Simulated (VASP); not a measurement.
Input of a VASP 6.6.1 run:

The input INCAR:

```
ALGO = Normal ; EDIFF = 1E-6
ENCUT = 600 ; GGA = PE
GGA_COMPAT = False ; ISIF = 2
ISMEAR = 0 ; LASPH = True
LCHARG = False ; LREAL = False
LWAVE = False ; NBANDS = 20
NELM = 120 ; PREC = Accurate
SIGMA = 0.01
```

The input KPOINTS:

```
k-points
0
Gamma
  8 8 8
```

The input POSCAR:

```
CdF2
1.0
    0.0000000000      2.6941776810      2.6941776810
    2.6941776810      0.0000000000      2.6941776810
    2.6941776810      2.6941776810      0.0000000000
Cd F
1 2
Direct
    0.0000000000      0.0000000000      0.0000000000
    0.2500000000      0.2500000000      0.2500000000
    0.7500000000      0.7500000000      0.7500000000
```

Potentials or basis: VASP PAW PBE potentials, release 64 (Cd, F).

Command:

```console
$ cat potpaw_PBE.64/Cd/POTCAR potpaw_PBE.64/F/POTCAR > POTCAR
$ mpirun -np 1 vasp_std > vasp.out
```

Q: What does it give for the pressure?

A: 6.0 GPa.

Q: What does it give for the band gap on the k mesh?

A: 3.07 eV (least direct gap 3.57 eV).

Caveat: the cell stands under pressure. A k mesh can miss the band edges.

Cost: the PBE single point behind this (3 atoms in its input) needed 28 s of wall time on one MPI rank of Intel Xeon 8481C. The host was shared, so the time is rough.
